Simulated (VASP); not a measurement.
Set up this calculation in VASP 6.6.1, as the native input.

```
Task                   : single point
Functional             : PBEsol
Potentials or basis    : VASP PAW PBE potentials, release 64 (S, Na_pv)
Cutoff                 : 500 eV
k mesh                 : 7 × 7 × 7
Occupations            : fermi-dirac, width 0.05 eV
Spin                   : no spin polarisation
Dipole correction      : no
Further INCAR settings : ALGO = Normal; EDIFF = 1e-06; NBANDS = 17
```

The structure of Na2S lies in POSCAR:

```
Na2S
1.0
    0.0000000000      3.3377025742      3.3377025742
    3.3377025742      0.0000000000      3.3377025742
    3.3377025742      3.3377025742      0.0000000000
S Na
1 2
Direct
    0.0000000000      0.0000000000      0.0000000000
    0.7500000000      0.7500000000      0.7500000000
    0.2500000000      0.2500000000      0.2500000000
```

One way to write it, as run:

INCAR

```
PREC = Accurate
ENCUT = 500
EDIFF = 1E-6
ISMEAR = -1
SIGMA = 0.05
LREAL = False
LASPH = True
NELM = 120
ALGO = Normal
ISIF = 2
LWAVE = False
LCHARG = False
GGA = PS
NBANDS = 17
GGA_COMPAT = False
```

KPOINTS

```
Automatic mesh
0
Gamma
  7 7 7
```

Potentials or basis: VASP PAW PBE potentials, release 64 (S, Na_pv).

Launch:

```console
$ cat potpaw_PBE.64/S/POTCAR potpaw_PBE.64/Na_pv/POTCAR > POTCAR
$ mpirun -np 1 vasp_std > vasp.out
```

It gave:

```json
{"Pressure": "-1.9 GPa", "Band gap on the k mesh": "2.18 eV"}
```

Caveat: the PAW data sets were made with another functional, which shifts forces and pressure a little.

Wall time 11 s on 1 thread of Intel(R) Xeon(R) 6975P-C (Granite Rapids), with other jobs on the host, peak memory 0.19 GiB.
